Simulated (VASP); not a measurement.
# MgCd3S4 (P-43m) in VASP: single point with PBE

Aim: the single point of MgCd3S4 with PBE.

Program: VASP 6.6.1. These are calculated values, not measurements. Logs are shortened: lines on timing, memory, paths and dates and some standing lists are left out, and cuts for length are marked.

**1. The cell of the first run**

Symmetry: P-43m, No. 215, cubic system. The conventional cell has a = 5.867 Å, b = 5.867 Å, c = 5.867 Å, α = 90.00°, β = 90.00°, γ = 90.00°. Within 3.3 Å of Mg (site symmetry -43m) lie 4 S at 2.47 Å. Cd (site symmetry -42m) has 4 S at 2.56 Å within 3.4 Å. Within 3.3 Å of S (site symmetry 3m) lie 1 Mg at 2.47 Å and 3 Cd at 2.56 Å.

**2. Single point, PBE**

POSCAR

```
MgCd3S4
1.0
    5.8674006020      0.0000000000      0.0000000000
    0.0000000000      5.8674006020      0.0000000000
    0.0000000000      0.0000000000      5.8674006020
Mg Cd S
1 3 4
Direct
    0.5000000000      0.5000000000      0.5000000000
    0.0000000000      0.0000000000      0.5000000000
    0.0000000000      0.5000000000      0.0000000000
    0.5000000000      0.0000000000      0.0000000000
    0.7434748004      0.7434748004      0.7434748004
    0.7434748004      0.2565251996      0.2565251996
    0.2565251996      0.7434748004      0.2565251996
    0.2565251996      0.2565251996      0.7434748004
```

INCAR.step1

```
  PREC = Accurate
  ENCUT = 520
  EDIFF = 1E-6
  ISMEAR = 0
  SIGMA = 0.02
  LREAL = False
  LASPH = True
  NELM = 120
  ALGO = Normal
  ISIF = 2
  LWAVE = False
  LCHARG = True
  GGA = PE
  NBANDS = 41
  GGA_COMPAT = False
  NEDOS = 2001
  LORBIT = 11
```

KPOINTS.step1

```
Automatic mesh
0
Gamma
  6 6 6
```

INCAR.step2

```
  PREC = Accurate
  ENCUT = 520
  EDIFF = 1E-6
  ISMEAR = -5
  SIGMA = 0.02
  LREAL = False
  LASPH = True
  NELM = 120
  ALGO = Normal
  ISIF = 2
  LWAVE = False
  LCHARG = False
  GGA = PE
  LORBIT = 11
  NEDOS = 1001
  ICHARG = 11
  GGA_COMPAT = False
```

KPOINTS.step2

```
Automatic mesh
0
Gamma
  9 9 9
```

Potentials or basis: VASP PAW PBE potentials, release 64 (Mg, Cd, S).

Command:

```
cat potpaw_PBE.64/Mg/POTCAR potpaw_PBE.64/Cd/POTCAR potpaw_PBE.64/S/POTCAR > POTCAR
cp INCAR.step1 INCAR
cp KPOINTS.step1 KPOINTS
mpirun -np 1 vasp_std > vasp.out
cp INCAR.step2 INCAR
cp KPOINTS.step2 KPOINTS
mpirun -np 1 vasp_std > vasp.out
```

OUTCAR:

```text
PREC = Accurate
   ENCUT = 520
   EDIFF = 1E-6
   ISMEAR = -5
   LREAL = False
   LASPH = True
   NELM = 120
   ISIF = 2
   GGA = PE
   LORBIT = 11
   ICHARG = 11

 ion  position               nearest neighbor table
   1  0.500  0.500  0.500-   5 2.47   6 2.47   7 2.47   8 2.47
   2  0.000  0.000  0.500-   5 2.56   6 2.56   7 2.56   8 2.56
   3  0.000  0.500  0.000-   5 2.56   6 2.56   7 2.56   8 2.56
   4  0.500  0.000  0.000-   5 2.56   6 2.56   7 2.56   8 2.56
   5  0.743  0.743  0.743-   1 2.47   2 2.56   3 2.56   4 2.56
   6  0.743  0.257  0.257-   1 2.47   2 2.56   3 2.56   4 2.56
   7  0.257  0.743  0.257-   1 2.47   2 2.56   3 2.56   4 2.56
   8  0.257  0.257  0.743-   1 2.47   2 2.56   3 2.56   4 2.56

  LATTYP: Found a simple cubic cell.
 ALAT       =     5.8674006020

  Lattice vectors:

 A1 = (   5.8674006020,   0.0000000000,   0.0000000000)
 A2 = (   0.0000000000,   5.8674006020,   0.0000000000)
 A3 = (   0.0000000000,   0.0000000000,   5.8674006020)

Analysis of symmetry for initial positions (statically):
=====================================================================
 Subroutine PRICEL returns:
 Original cell was already a primitive cell.

 Routine SETGRP: Setting up the symmetry group for a
 simple cubic supercell.

 Subroutine GETGRP returns: Found 24 space group operations
 (whereof 24 operations were pure point group operations)
 out of a pool of 48 trial point group operations.

The static configuration has the point symmetry T_d .

Analysis of symmetry for dynamics (positions and initial velocities):
=====================================================================
 Subroutine PRICEL returns:
 Original cell was already a primitive cell.

 Routine SETGRP: Setting up the symmetry group for a
 simple cubic supercell.

 Subroutine GETGRP returns: Found 24 space group operations
 (whereof 24 operations were pure point group operations)
 out of a pool of 48 trial point group operations.

The dynamic configuration has the point symmetry T_d .

 Subroutine INISYM returns: Found 24 space group operations
 (whereof 24 operations are pure point group operations),
 and found     1 'primitive' translations

----------------------------------------------------------------------------------------

                                     Primitive cell

  volume of cell :     201.9934

  direct lattice vectors                    reciprocal lattice vectors
     5.867400602  0.000000000  0.000000000     0.170433224  0.000000000  0.000000000
     0.000000000  5.867400602  0.000000000     0.000000000  0.170433224  0.000000000
     0.000000000  0.000000000  5.867400602     0.000000000  0.000000000  0.170433224

  length of vectors
     5.867400602  5.867400602  5.867400602     0.170433224  0.170433224  0.170433224

  position of ions in fractional coordinates (direct lattice)
     0.500000000  0.500000000  0.500000000
     0.000000000  0.000000000  0.500000000
     0.000000000  0.500000000  0.000000000
     0.500000000  0.000000000  0.000000000
     0.743474800  0.743474800  0.743474800
     0.743474800  0.256525200  0.256525200
     0.256525200  0.743474800  0.256525200
     0.256525200  0.256525200  0.743474800

  ion indices of the primitive-cell ions
   primitive index   ion index
                 1           1
                 2           2
                 3           3
                 4           4
                 5           5
                 6           6
                 7           7
                 8           8

----------------------------------------------------------------------------------------

 KPOINTS: Automatic mesh

Automatic generation of k-mesh.
 Grid dimensions read from file:
 generate k-points for:    9    9    9

 Generating k-lattice:

  Cartesian coordinates                     Fractional coordinates (reciprocal lattice)
     0.018937025  0.000000000  0.000000000     0.111111111  0.000000000  0.000000000
     0.000000000  0.018937025  0.000000000     0.000000000  0.111111111  0.000000000
     0.000000000  0.000000000  0.018937025     0.000000000  0.000000000  0.111111111

  Length of vectors
     0.018937025  0.018937025  0.018937025

  Shift w.r.t. Gamma in fractional coordinates (k-lattice)
     0.000000000  0.000000000  0.000000000

 TETIRR: Found    353 inequivalent tetrahedra from     4374

 Subroutine IBZKPT returns following result:
 ===========================================

 Found     35 irreducible k-points:

 Following reciprocal coordinates:
            Coordinates               Weight
  0.000000  0.000000  0.000000      1.000000
  0.111111  0.000000  0.000000      6.000000
  0.222222  0.000000  0.000000      6.000000
  0.333333  0.000000  0.000000      6.000000
  0.444444  0.000000  0.000000      6.000000
  0.111111  0.111111  0.000000     12.000000
[... 16 lines left out ...]
  0.333333  0.333333  0.111111     24.000000
  0.444444  0.333333  0.111111     48.000000
 [... further k-points ...]
   k-points           NKPTS =     35   k-points in BZ     NKDIM =     35   number of bands    NBANDS=     37
   number of dos      NEDOS =   1001   number of ions     NIONS =      8
   total plane-waves  NPLWV = 110592
   dimension x,y,z NGX =    48 NGY =   48 NGZ =   48
   dimension x,y,z NGXF=    96 NGYF=   96 NGZF=   96
   ions per type =               1   3   4
   NGX,Y,Z   is equivalent  to a cutoff of  13.60, 13.60, 13.60 a.u.
   NGXF,Y,Z  is equivalent  to a cutoff of  27.20, 27.20, 27.20 a.u.
 SYSTEM =  unknown system
   PREC   = accura    normal or accurate (medium, high low for compatibility)
   ISTART =      0    job   : 0-new  1-cont  2-samecut
   ICHARG =     11    charge: 1-file 2-atom 10-const
   ISPIN  =      1    spin polarized calculation?
   LNONCOLLINEAR =      F non collinear calculations
   LSORBIT =      F    spin-orbit coupling
   LASPH  =      T    aspherical Exc in radial PAW
   ENCUT  =  520.0 eV  38.22 Ry    6.18 a.u.  10.91 10.91 10.91*2*pi/ulx,y,z
   NELM   =    120;   NELMIN=  2; NELMDL=  0     # of ELM steps
   EDIFF  = 0.1E-05   stopping-criterion for ELM
   LREAL  =      F    real-space projection
[... 7 lines left out ...]
   TEBEG  =    0.0;   TEEND  =   0.0 temperature during run
   PSTRESS=    0.0 pullay stress
   NELECT =      62.0000    total number of electrons
   NUPDOWN=      -1.0000    fix difference up-down
   EMIN   =  10.00;   EMAX   =-10.00  energy-range for DOS
   EFERMI =   0.00;   METHOD = LEGACY
   ISMEAR =    -5;   SIGMA  =   0.02  broadening in eV -4-tet -1-fermi 0-gaus
   EFERMI_NEDOS =   21; number of points for ismear=-14 and -15
   IALGO  =     38    algorithm
   IMIX   =      4    mixing-type and parameters
     AMIX     =   0.40;   BMIX     =  1.00
     AMIX_MAG =   1.60;   BMIX_MAG =  1.00
  volume/ion in A,a.u.               =      25.25       170.39
  Fermi-wavevector in a.u.,A,eV,Ry     =   1.104315  2.086853 16.592464  1.219512
  Thomas-Fermi vector in A             =   2.240786
   LORBIT       =     11    0 simple, 1 ext, 2 COOP (PROOUT), +10 PAW based schemes
   GGA     = PE    functional components
   LHFCALC =     F    Hartree Fock is set to
   AEXX    =    0.0000 exact exchange contribution
   IVDW    =     0    specifies the selected vdW correction
   LEPSILON=     F    determine dielectric tensor
   LRPA    =     F    only Hartree local field effects (RPA)
 non-spin polarized calculation
 Fermi weights with tetrahedron method with Bloechl corrections
  energy-cutoff  :      520.00
  volume of cell :      201.99
 maximum number of plane-waves:      5466
 NGX is ok and might be reduce to    48

 number of electron      61.9999990 magnetization

 Free energy of the ion-electron system (eV)
  ---------------------------------------------------
  ext. energy  EPLUGINS =         0.00000000
  ---------------------------------------------------
  free energy    TOTEN  =       -26.90362155 eV

  energy without entropy =      -26.90362155  energy(sigma->0) =      -26.90362155

 E-fermi :   0.9381     XC(G=0):  -8.7994

 val. band max:        0.9251207836   @ k =   0.0000   0.0000   0.0000
 cond. band min:       2.4996833246   @ k =   0.0000   0.0000   0.0000
 fundamental gap:      1.5745625410
 Fermi energy:         0.9380905215

 k-point     1 :       0.0000    0.0000    0.0000
  band No.  band energies     occupation
      1     -10.9479      2.00000
      2     -10.3665      2.00000
      3     -10.3665      2.00000
      4     -10.3665      2.00000
      5      -6.3847      2.00000
      6      -6.3847      2.00000
[... 29 lines left out ...]
     36       5.0945      0.00000
     37       5.0945      0.00000

 k-point     2 :       0.1111    0.0000    0.0000
  band No.  band energies     occupation
      1     -10.9309      2.00000
      2     -10.3838      2.00000
      3     -10.3666      2.00000
      4     -10.3666      2.00000
      5      -6.3819      2.00000
      6      -6.3813      2.00000
[... 29 lines left out ...]
     36       5.1430      0.00000
     37       5.2197      0.00000

 k-point     3 :       0.2222    0.0000    0.0000
  band No.  band energies     occupation
      1     -10.8818      2.00000
      2     -10.4339      2.00000
      3     -10.3669      2.00000
      4     -10.3669      2.00000
      5      -6.3710      2.00000
      6      -6.3707      2.00000
[... 29 lines left out ...]
     36       5.2700      0.00000
     37       5.5553      0.00000

 k-point     4 :       0.3333    0.0000    0.0000
  band No.  band energies     occupation
      1     -10.8066      2.00000
      2     -10.5102      2.00000
      3     -10.3673      2.00000
      4     -10.3673      2.00000
      5      -6.3531      2.00000
      6      -6.3531      2.00000
[... 29 lines left out ...]
     36       5.7668      0.00000
     37       5.9903      0.00000
[... 683 lines left out ...]
      1     -10.6687      2.00000
      2     -10.5660      2.00000
      3     -10.4117      2.00000
      4     -10.4000      2.00000
      5      -6.3508      2.00000
      6      -6.3378      2.00000
[... 29 lines left out ...]
     36       6.5281      0.00000
     37       6.6201      0.00000

 k-point    23 :       0.3333    0.3333    0.1111
  band No.  band energies     occupation
      1     -10.6894      2.00000
      2     -10.4800      2.00000
      3     -10.4662      2.00000
      4     -10.4086      2.00000
      5      -6.3537      2.00000
      6      -6.3491      2.00000
[... 29 lines left out ...]
     36       6.6091      0.00000
     37       6.6322      0.00000

 k-point    24 :       0.4444    0.3333    0.1111
  band No.  band energies     occupation
      1     -10.6258      2.00000
      2     -10.5366      2.00000
      3     -10.4531      2.00000
      4     -10.4268      2.00000
      5      -6.3475      2.00000
      6      -6.3380      2.00000
[... 29 lines left out ...]
     36       6.6830      0.00000
     37       6.9015      0.00000

 [... further k-points ...]

------------------------ aborting loop because EDIFF is reached ----------------------------------------

  FORCE on cell =-STRESS in cart. coord.  units (eV):
  Direction    XX          YY          ZZ          XY          YZ          ZX
  --------------------------------------------------------------------------------------
  -------------------------------------------------------------------------------------
  Total        0.2474881      0.2474881      0.2474881     -0.0000000     -0.0000000     -0.0000000
  in kB        1.9630331      1.9630331      1.9630331     -0.0000000     -0.0000000     -0.0000000
  external PRESSURE =       1.9630331 kB  Pullay stress =       0.0000000 kB

 VOLUME and BASIS-vectors are now :
 -----------------------------------------------------------------------------
  energy-cutoff  :      520.00
  volume of cell :      201.99
      direct lattice vectors                 reciprocal lattice vectors
     5.867400602  0.000000000  0.000000000     0.170433224  0.000000000  0.000000000
     0.000000000  5.867400602  0.000000000     0.000000000  0.170433224  0.000000000
     0.000000000  0.000000000  5.867400602     0.000000000  0.000000000  0.170433224

 POSITION                                       TOTAL-FORCE (eV/Angst)
 -----------------------------------------------------------------------------------
      2.93370      2.93370      2.93370         0.000000     -0.000000     -0.000000
      0.00000      0.00000      2.93370         0.000000     -0.000000     -0.000000
      0.00000      2.93370      0.00000         0.000000      0.000000     -0.000000
      2.93370      0.00000      0.00000         0.000000      0.000000     -0.000000
      4.36226      4.36226      4.36226        -0.020783     -0.020783     -0.020783
      4.36226      1.50514      1.50514        -0.020783      0.020783      0.020783
      1.50514      4.36226      1.50514         0.020783     -0.020783      0.020783
      1.50514      1.50514      4.36226         0.020783      0.020783     -0.020783
 -----------------------------------------------------------------------------------
    total drift:                                0.000000      0.000000      0.000000

  FREE ENERGIE OF THE ION-ELECTRON SYSTEM (eV)
  ---------------------------------------------------
  free  energy   TOTEN  =       -26.9036215489 eV

  energy  without entropy=      -26.9036215489  energy(sigma->0) =      -26.90362155

 total charge

# of ion       s       p       d       tot
------------------------------------------
    1        0.163   0.137   0.036   0.336
    2        0.417   0.303   9.564  10.283
    3        0.417   0.303   9.564  10.283
    4        0.417   0.303   9.564  10.283
    5        1.320   2.412   0.000   3.732
    6        1.320   2.412   0.000   3.732
    7        1.320   2.412   0.000   3.732
    8        1.320   2.412   0.000   3.732
--------------------------------------------------
tot          6.694  10.692  28.727  46.114
```

Wall time 7.1 min (1 thread of Oxide Virtual Turin-like, shared host); peak memory 0.41 GiB.

Results:

| Quantity | Value |
| --- | --- |
| Valence electrons inside the program's atomic spheres | Mg 0.34; Cd 10.28; S 3.73 |

Levels at points of the mesh, in eV from the valence-band top:
```tsv
k point	band 29	band 30	band 31	band 32	band 33	band 34
(0.00, 0.00, 0.00)	0.00	0.00	0.00	1.57	3.75	3.75
```
